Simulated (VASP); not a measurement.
# In4S3 (P-43m) in VASP: a series of runs

The runs below take In4S3 through single point, with PBE.

All numbers are computed with VASP 6.6.1; they aren't measurements. Logs are shortened: lines on timing, memory, paths and dates and some standing lists are left out, and cuts for length are marked.

### Step 1. The cell of the first run

It takes space group P-43m (No. 215, cubic). The conventional cell has a = 5.757 Å, b = 5.757 Å, c = 5.757 Å, α = 90.00°, β = 90.00°, γ = 90.00°. In (site symmetry 3m) has 3 S at 2.68 Å and 3 In at 3.32 Å within 3.5 Å. Within 3.5 Å of S (site symmetry -42m) lie 4 In at 2.68 Å.

The cell was generated, and may not be a known phase.

### Step 2. Single point, PBE

File INCAR:

```
ALGO = Normal
EDIFF = 1E-6
ENCUT = 500
GGA = PE
GGA_COMPAT = F
ISIF = 2
ISMEAR = 0
LASPH = T
LCHARG = F
LREAL = F
LWAVE = F
NBANDS = 44
NELM = 120
PREC = Accurate
SIGMA = 0.2
```

File KPOINTS:

```
k-points
0
Gamma
  3 3 3
```

File POSCAR:

```
In4S3
1.0
    5.7571236721      0.0000000000      0.0000000000
    0.0000000000      5.7571236721      0.0000000000
    0.0000000000      0.0000000000      5.7571236721
In S
4 3
Direct
    0.7039959504      0.7039959504      0.7039959504
    0.2960040496      0.2960040496      0.7039959504
    0.2960040496      0.7039959504      0.2960040496
    0.7039959504      0.2960040496      0.2960040496
    0.0000000000      0.0000000000      0.5000000000
    0.5000000000      0.0000000000      0.0000000000
    0.0000000000      0.5000000000      0.0000000000
```

Potentials or basis: VASP PAW PBE potentials, release 64 (In_d, S).

Command:

```console
> cat potpaw_PBE.64/In_d/POTCAR potpaw_PBE.64/S/POTCAR > POTCAR
> mpirun -np 1 vasp_std > vasp.out
```

OUTCAR:

```text
EDIFF = 1E-6
   ENCUT = 500
   GGA = PE
   ISIF = 2
   ISMEAR = 0
   LASPH = T
   LREAL = F
   NELM = 120
   PREC = Accurate

 ion  position               nearest neighbor table
   1  0.704  0.704  0.704-   5 2.68   6 2.68   7 2.68   2 3.32   3 3.32   4 3.32
   2  0.296  0.296  0.704-   5 2.68   6 2.68   7 2.68   1 3.32   3 3.32   4 3.32
   3  0.296  0.704  0.296-   5 2.68   6 2.68   7 2.68   1 3.32   2 3.32   4 3.32
   4  0.704  0.296  0.296-   5 2.68   6 2.68   7 2.68   1 3.32   2 3.32   3 3.32
   5  0.000  0.000  0.500-   1 2.68   2 2.68   3 2.68   4 2.68
   6  0.500  0.000  0.000-   1 2.68   2 2.68   3 2.68   4 2.68
   7  0.000  0.500  0.000-   1 2.68   2 2.68   3 2.68   4 2.68

  LATTYP: Found a simple cubic cell.
 ALAT       =     5.7571236721

  Lattice vectors:

 A1 = (   5.7571236721,   0.0000000000,   0.0000000000)
 A2 = (   0.0000000000,   5.7571236721,   0.0000000000)
 A3 = (   0.0000000000,   0.0000000000,   5.7571236721)

Analysis of symmetry for initial positions (statically):
=====================================================================
 Subroutine PRICEL returns:
 Original cell was already a primitive cell.

 Routine SETGRP: Setting up the symmetry group for a
 simple cubic supercell.

 Subroutine GETGRP returns: Found 24 space group operations
 (whereof 24 operations were pure point group operations)
 out of a pool of 48 trial point group operations.

The static configuration has the point symmetry T_d .

Analysis of symmetry for dynamics (positions and initial velocities):
=====================================================================
 Subroutine PRICEL returns:
 Original cell was already a primitive cell.

 Routine SETGRP: Setting up the symmetry group for a
 simple cubic supercell.

 Subroutine GETGRP returns: Found 24 space group operations
 (whereof 24 operations were pure point group operations)
 out of a pool of 48 trial point group operations.

The dynamic configuration has the point symmetry T_d .

 Subroutine INISYM returns: Found 24 space group operations
 (whereof 24 operations are pure point group operations),
 and found     1 'primitive' translations

----------------------------------------------------------------------------------------

                                     Primitive cell

  volume of cell :     190.8168

  direct lattice vectors                    reciprocal lattice vectors
     5.757123672  0.000000000  0.000000000     0.173697849  0.000000000  0.000000000
     0.000000000  5.757123672  0.000000000     0.000000000  0.173697849  0.000000000
     0.000000000  0.000000000  5.757123672     0.000000000  0.000000000  0.173697849

  length of vectors
     5.757123672  5.757123672  5.757123672     0.173697849  0.173697849  0.173697849

  position of ions in fractional coordinates (direct lattice)
     0.703995950  0.703995950  0.703995950
     0.296004050  0.296004050  0.703995950
     0.296004050  0.703995950  0.296004050
     0.703995950  0.296004050  0.296004050
     0.000000000  0.000000000  0.500000000
     0.500000000  0.000000000  0.000000000
     0.000000000  0.500000000  0.000000000

  ion indices of the primitive-cell ions
   primitive index   ion index
                 1           1
                 2           2
                 3           3
                 4           4
                 5           5
                 6           6
                 7           7

----------------------------------------------------------------------------------------

 KPOINTS: k-points

Automatic generation of k-mesh.
 Grid dimensions read from file:
 generate k-points for:    3    3    3

 Generating k-lattice:

  Cartesian coordinates                     Fractional coordinates (reciprocal lattice)
     0.057899283  0.000000000  0.000000000     0.333333333  0.000000000  0.000000000
     0.000000000  0.057899283  0.000000000     0.000000000  0.333333333  0.000000000
     0.000000000  0.000000000  0.057899283     0.000000000  0.000000000  0.333333333

  Length of vectors
     0.057899283  0.057899283  0.057899283

  Shift w.r.t. Gamma in fractional coordinates (k-lattice)
     0.000000000  0.000000000  0.000000000

 Subroutine IBZKPT returns following result:
 ===========================================

 Found      4 irreducible k-points:

 Following reciprocal coordinates:
            Coordinates               Weight
  0.000000  0.000000  0.000000      1.000000
  0.333333  0.000000  0.000000      6.000000
  0.333333  0.333333  0.000000     12.000000
  0.333333  0.333333  0.333333      8.000000
   k-points           NKPTS =      4   k-points in BZ     NKDIM =      4   number of bands    NBANDS=     44
   number of dos      NEDOS =    301   number of ions     NIONS =      7
   total plane-waves  NPLWV =  74088
   dimension x,y,z NGX =    42 NGY =   42 NGZ =   42
   dimension x,y,z NGXF=    84 NGYF=   84 NGZF=   84
   ions per type =               4   3
   NGX,Y,Z   is equivalent  to a cutoff of  12.13, 12.13, 12.13 a.u.
   NGXF,Y,Z  is equivalent  to a cutoff of  24.26, 24.26, 24.26 a.u.
 SYSTEM =  unknown system
   PREC   = accura    normal or accurate (medium, high low for compatibility)
   ISTART =      0    job   : 0-new  1-cont  2-samecut
   ICHARG =      2    charge: 1-file 2-atom 10-const
   ISPIN  =      1    spin polarized calculation?
   LNONCOLLINEAR =      F non collinear calculations
   LSORBIT =      F    spin-orbit coupling
   LASPH  =      T    aspherical Exc in radial PAW
   ENCUT  =  500.0 eV  36.75 Ry    6.06 a.u.  10.50 10.50 10.50*2*pi/ulx,y,z
   NELM   =    120;   NELMIN=  2; NELMDL= -5     # of ELM steps
   EDIFF  = 0.1E-05   stopping-criterion for ELM
   LREAL  =      F    real-space projection
   EDIFFG = 0.1E-04   stopping-criterion for IOM
   NSW    =      0    number of steps for IOM
   IBRION =     -1    ionic relax: 0-MD 1-quasi-New 2-CG
   NFREE  =      0    steps in history (QN), initial steepest desc. (CG)
   ISIF   =      2    stress and relaxation
   ISYM   =      2    0-nonsym 1-usesym 2-fastsym
   POTIM  = 0.5000    time-step for ionic-motion
   TEBEG  =    0.0;   TEEND  =   0.0 temperature during run
   PSTRESS=    0.0 pullay stress
   NELECT =      70.0000    total number of electrons
   NUPDOWN=      -1.0000    fix difference up-down
   EMIN   =  10.00;   EMAX   =-10.00  energy-range for DOS
   EFERMI =   0.00;   METHOD = LEGACY
   ISMEAR =     0;   SIGMA  =   0.20  broadening in eV -4-tet -1-fermi 0-gaus
   EFERMI_NEDOS =   21; number of points for ismear=-14 and -15
   IALGO  =     38    algorithm
   IMIX   =      4    mixing-type and parameters
     AMIX     =   0.40;   BMIX     =  1.00
     AMIX_MAG =   1.60;   BMIX_MAG =  1.00
  volume/ion in A,a.u.               =      27.26       183.96
  Fermi-wavevector in a.u.,A,eV,Ry     =   1.171931  2.214628 18.686537  1.373422
  Thomas-Fermi vector in A             =   2.308367
   LORBIT       =      0    0 simple, 1 ext, 2 COOP (PROOUT), +10 PAW based schemes
   GGA     = PE    functional components
   LHFCALC =     F    Hartree Fock is set to
   AEXX    =    0.0000 exact exchange contribution
   IVDW    =     0    specifies the selected vdW correction
   LEPSILON=     F    determine dielectric tensor
   LRPA    =     F    only Hartree local field effects (RPA)
 non-spin polarized calculation
 Gauss-broadening in eV      SIGMA  =   0.20
  energy-cutoff  :      500.00
  volume of cell :      190.82
 maximum number of plane-waves:      4945
 NGX is ok and might be reduce to    42

 number of electron      69.9999960 magnetization

 Free energy of the ion-electron system (eV)
  ---------------------------------------------------
  ext. energy  EPLUGINS =         0.00000000
  ---------------------------------------------------
  free energy    TOTEN  =       -24.86408293 eV

  energy without entropy =      -24.76355859  energy(sigma->0) =      -24.81382076

 E-fermi :   5.1022     XC(G=0):  -9.1366

 val. band max:        5.0733262803   @ k =   0.3333   0.0000   0.0000
 cond. band min:       5.3847851249   @ k =   0.3333   0.3333   0.3333
 fundamental gap:      0.3114588446
 Fermi energy:         5.1022307160

 k-point     1 :       0.0000    0.0000    0.0000
  band No.  band energies     occupation
      1      -9.8247      2.00000
      2      -9.8247      2.00000
      3      -9.5462      2.00000
      4      -9.4960      2.00000
      5      -9.4960      2.00000
      6      -9.4960      2.00000
[... 36 lines left out ...]
     43       9.9145      0.00000
     44      10.1522      0.00000

 k-point     2 :       0.3333    0.0000    0.0000
  band No.  band energies     occupation
      1      -9.7795      2.00000
      2      -9.7490      2.00000
      3      -9.5967      2.00000
      4      -9.5130      2.00000
      5      -9.4933      2.00000
      6      -9.4933      2.00000
[... 36 lines left out ...]
     43       9.2979      0.00000
     44      10.8879      0.00000

 k-point     3 :       0.3333    0.3333    0.0000
  band No.  band energies     occupation
      1      -9.7318      2.00000
      2      -9.7213      2.00000
      3      -9.6412      2.00000
      4      -9.5082      2.00000
      5      -9.5048      2.00000
      6      -9.5043      2.00000
[... 36 lines left out ...]
     43      10.1335      0.00000
     44      10.3444      0.00000

 k-point     4 :       0.3333    0.3333    0.3333
  band No.  band energies     occupation
      1      -9.7263      2.00000
      2      -9.7263      2.00000
      3      -9.6873      2.00000
      4      -9.5104      2.00000
      5      -9.5104      2.00000
      6      -9.5023      2.00000
[... 36 lines left out ...]
     43      10.2344      0.00000
     44      10.2344      0.00000

------------------------ aborting loop because EDIFF is reached ----------------------------------------

  FORCE on cell =-STRESS in cart. coord.  units (eV):
  Direction    XX          YY          ZZ          XY          YZ          ZX
  --------------------------------------------------------------------------------------
  -------------------------------------------------------------------------------------
  Total       -0.1153732     -0.1153732     -0.1153732      0.0000000      0.0000000     -0.0000000
  in kB       -0.9687213     -0.9687213     -0.9687213      0.0000000      0.0000000     -0.0000000
  external PRESSURE =      -0.9687213 kB  Pullay stress =       0.0000000 kB

 VOLUME and BASIS-vectors are now :
 -----------------------------------------------------------------------------
  energy-cutoff  :      500.00
  volume of cell :      190.82
      direct lattice vectors                 reciprocal lattice vectors
     5.757123672  0.000000000  0.000000000     0.173697849  0.000000000  0.000000000
     0.000000000  5.757123672  0.000000000     0.000000000  0.173697849  0.000000000
     0.000000000  0.000000000  5.757123672     0.000000000  0.000000000  0.173697849

 POSITION                                       TOTAL-FORCE (eV/Angst)
 -----------------------------------------------------------------------------------
      4.05299      4.05299      4.05299        -0.027470     -0.027470     -0.027470
      1.70413      1.70413      4.05299         0.027470      0.027470     -0.027470
      1.70413      4.05299      1.70413         0.027470     -0.027470      0.027470
      4.05299      1.70413      1.70413        -0.027470      0.027470      0.027470
      0.00000      0.00000      2.87856         0.000000     -0.000000     -0.000000
      2.87856      0.00000      0.00000         0.000000     -0.000000     -0.000000
      0.00000      2.87856      0.00000         0.000000     -0.000000     -0.000000
 -----------------------------------------------------------------------------------
    total drift:                               -0.000000     -0.000000     -0.000000

  FREE ENERGIE OF THE ION-ELECTRON SYSTEM (eV)
  ---------------------------------------------------
  free  energy   TOTEN  =       -24.8640829346 eV

  energy  without entropy=      -24.7635585901  energy(sigma->0) =      -24.81382076
```

Run time: 1.7 min. Hardware: 1 thread of Intel Xeon 8481C, shared host; peak memory 0.25 GiB.

What came out:

```
Free energy            : -24.8641 eV
Pressure               : -0.1 GPa
Largest force          : 0.048 eV/Å
Band gap on the k mesh : zero (bands 35 and 36 overlap by 0.50 eV)
```

Forces in eV/Å, atoms in the order of the input:
```
In  -0.027 -0.027 -0.027
In   0.027  0.027 -0.027
In   0.027 -0.027  0.027
In  -0.027  0.027  0.027
S    0.000  0.000  0.000
S    0.000  0.000  0.000
S    0.000  0.000  0.000
```

Levels at points of the mesh, in eV from the Fermi level:
| k point | band 33 | band 34 | band 35 | band 36 | band 37 | band 38 |
| --- | --- | --- | --- | --- | --- | --- |
| (0.00, 0.00, 0.00) | -2.38 | 0.41 | 0.41 | 0.55 | 0.55 | 0.55 |

Caveat: the k points lie up to 0.36 Å⁻¹ apart; spin-orbit coupling is left out, which moves the levels of the heavy elements.

### Step 3. Single point, PBE

This run uses another cell than the first one, of 27.00 Å³/atom.

File INCAR:

```
PREC = Accurate ; ENCUT = 500
EDIFF = 1E-6 ; ISMEAR = 0
SIGMA = 0.2 ; LREAL = False
LASPH = True ; NELM = 120
ALGO = Normal ; ISIF = 2
LWAVE = False ; LCHARG = True
GGA = PE ; LELF = True
LVHAR = True ; NBANDS = 44
GGA_COMPAT = False
```

File KPOINTS:

```
Automatic mesh
0
Gamma
  3 3 3
```

File POSCAR:

```
In4S3
1.0
    5.7389741630      0.0000000000      0.0000000000
    0.0000000000      5.7389741630      0.0000000000
    0.0000000000      0.0000000000      5.7389741630
In S
4 3
Direct
    0.7954251497      0.7954251497      0.7954251497
    0.2045748503      0.2045748503      0.7954251497
    0.2045748503      0.7954251497      0.2045748503
    0.7954251497      0.2045748503      0.2045748503
    0.0000000000      0.5000000000      0.5000000000
    0.5000000000      0.0000000000      0.5000000000
    0.5000000000      0.5000000000      0.0000000000
```

Potentials or basis: VASP PAW PBE potentials, release 64 (In_d, S).

Command:

```console
> cat potpaw_PBE.64/In_d/POTCAR potpaw_PBE.64/S/POTCAR > POTCAR
> mpirun -np 1 vasp_std > vasp.out
```

Wall time 40 s (1 thread of Intel Xeon 8481C, shared host); peak memory 0.25 GiB.

It converged, with:

| Quantity | Value |
| --- | --- |
| Free energy | -24.8596 eV |
| Pressure | 0.4 GPa |
| Largest force | 0.137 eV/Å |
| Band gap on the k mesh | zero (bands 35 and 36 overlap by 0.47 eV) |

Forces in eV/Å, atoms in the order of the input:
```
In   0.079  0.079  0.079
In  -0.079 -0.079  0.079
In  -0.079  0.079 -0.079
In   0.079 -0.079 -0.079
S    0.000  0.000  0.000
S    0.000  0.000  0.000
S    0.000  0.000  0.000
```

Levels at points of the mesh, in eV from the Fermi level:
```csv
k point,band 33,band 34,band 35,band 36,band 37,band 38
"(0.00, 0.00, 0.00)",-2.44,0.38,0.38,0.56,0.56,0.56
```

Caveat: the k points lie up to 0.36 Å⁻¹ apart; spin-orbit coupling is left out, which moves the levels of the heavy elements.

The gap in the log of VASP goes by the Fermi energy; the results here count the filled bands.